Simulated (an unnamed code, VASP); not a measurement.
**Two plane-wave programs on InSb**

File POSCAR:

```
InSb
1.0
    0.1031525913      3.2842802184      3.2842802184
    3.2842802184      0.1031525913      3.2842802184
    3.2842802184      3.2842802184      0.1031525913
In Sb
1 1
Direct
    0.0026055616      0.0026055616      0.0026055616
    0.2473944384      0.2473944384      0.2473944384
```

File INCAR.step1:

```
PREC = Accurate
ENCUT = 520
ISMEAR = -1
SIGMA = 0.02
LREAL = F
LASPH = T
NELM = 60
NBANDS = 16
GGA = PE
ALGO = Normal
EDIFF = 1E-4
LWAVE = T
LCHARG = F
```

The input INCAR.step2:

```
PREC = Accurate
ENCUT = 520
EDIFF = 1E-7
ISMEAR = -1
SIGMA = 0.02
LREAL = F
LASPH = T
NELM = 60
ALGO = Normal
ISIF = 2
LWAVE = F
LCHARG = T
METAGGA = R2SCAN
LMIXTAU = T
LELF = T
LVHAR = T
NBANDS = 16
ISTART = 1
```

The input KPOINTS:

```
Automatic mesh
0
Gamma
  6 6 6
```

Input for the unnamed code:

```yaml
crystal:
  lattice:
    - [0.1031525913, 3.2842802184, 3.2842802184]
    - [3.2842802184, 0.1031525913, 3.2842802184]
    - [3.2842802184, 3.2842802184, 0.1031525913]
  atoms:
    - { symbol: In, position: [0.0026055616, 0.0026055616, 0.0026055616] }
    - { symbol: Sb, position: [0.2473944384, 0.2473944384, 0.2473944384] }
kpoints:
  mp_grid: { grid: [6, 6, 6] }
  band_path:
    path:
      - [0.0, 0.0, 0.0]
      - [-0.5, -0.5, 0.0]
      - [-0.375, -0.375, 0.25]
      - [-0.375, 0.0, 0.375]
      - [0.0, 0.0, 0.5]
      - [-0.5, -0.25, 0.25]
      - [-0.023763, -0.023763, -0.023763]
    npoints: 1
hamiltonian:
  xc: r2scan
scf:
  occupations: { method: fermi_dirac, width: 0.02 }
  n_extra_bands: 4
output:
  forces: true
  stress: true
  eigenvalues: true
```

Change from the starting cell: epitaxial_111 strain -3.0%.

Alike in both runs: task single point; functional r2SCAN; k mesh 6 × 6 × 6; occupations fermi-dirac, width 0.02 eV; no spin polarisation.

|  | VASP | unnamed code |
| --- | --- | --- |
| version | VASP 6.6.1 | unnamed code |
| potentials or method | VASP PAW PBE potentials, release 64 (In_d, Sb) | plane waves, PAW |
| plane-wave cutoff (eV) | 520 | 500 |
| valence electrons in the cell | 18 | 28 |

```tsv
	VASP	unnamed code	unnamed code less VASP
pressure (GPa)	2.0	2.0	-0.01
traceless stress, the component that is largest in VASP (GPa)	-1.02	-1.01	+0.003
```

VASP's potentials were made for PBE, not for r2SCAN. With one functional, cell and mesh, what is left measures potentials, basis and numerics. VASP's potentials hold 18 valence electrons a cell and the unnamed code's 28, so a difference there can come from the potentials and not from the codes.

Neither program's run includes spin-orbit coupling.

Run times:

|  | unnamed code | VASP |
| --- | --- | --- |
| wall time | 4.3 s | not given |
| run on | 2 threads | 1 core |
| processor | AMD EPYC 7R13 (Zen 3) | Intel Xeon Platinum 8259CL (Skylake/Cascade Lake) |
| launch command | `dft run input.yaml --threads 2 --pin off --max-ram 29491MiB --backend cpu --events-out ev --progress --plain --runs-dir out` | `mpirun -np 1 vasp_std > vasp.out` |

Each time is that of a single run on a shared host, so it is rough. A run may also have computed things that aren't shown. The unnamed code was a development build.
